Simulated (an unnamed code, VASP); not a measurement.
**Li2O: VASP beside the unnamed code**

```
Li O
1.0
     0.00000    2.25509    2.25509
     2.25509    0.00000    2.25509
     2.25509    2.25509    0.00000
Li O
2 1
Direct
  0.27875 0.22125 0.22125
  0.77875 0.72125 0.72125
  0.97506 0.02494 0.02494
```

Change from the starting cell: mode 4 frozen in at -0.133 Å, equal normal strain along x, y and z -0.0250.

Alike in both runs: task single point; functional PBE; k mesh 8 × 8 × 8; occupations gaussian, width 0.05 eV; no spin polarisation.

|  | VASP | unnamed code |
| --- | --- | --- |
| version | VASP 6.6.1 | unnamed code |
| potentials or method | VASP PAW PBE potentials, release 64 (Li_sv, O), cutoff 750 eV | scalar-relativistic, plane waves, PAW |
| valence electrons in the cell | 12 | 12 |

|  | VASP | unnamed code | unnamed code less VASP |
| --- | --- | --- | --- |
| gap on the k mesh at the Fermi level (eV) | 4.94 | 4.96 | +0.016 |
| least direct gap on the mesh (eV) | 5.65 | 5.64 | -0.002 |
| pressure (GPa) | 10.7 | 10.7 | +0.02 |
| traceless stress, the component that is largest in VASP (GPa) | -2.73 | -2.57 | +0.163 |
| rms of the force components (eV/Å) | 0.642 | 0.617 | -0.0247 |

Atom by atom the forces differ by 0.025 eV/Å (rms over components).

How long it took:

|  | VASP | unnamed code |
| --- | --- | --- |
| wall time | not given | 1.9 s |
| run on | 1 core | 1 thread |
| processor | Intel Xeon 6975P-C (Granite Rapids) | Arm Neoverse V2 |
| launch command | `mpirun -np 1 vasp_std > vasp.out` | `dft run input.yaml --threads 1 --pin off --max-ram 2048MiB --backend cpu --events-out ev --progress --plain --runs-dir out` |

Each run was timed once on a host shared with other jobs, which can slow it. A run may also have computed things that aren't shown. The unnamed code was a development build. These times show the scale of the cost.
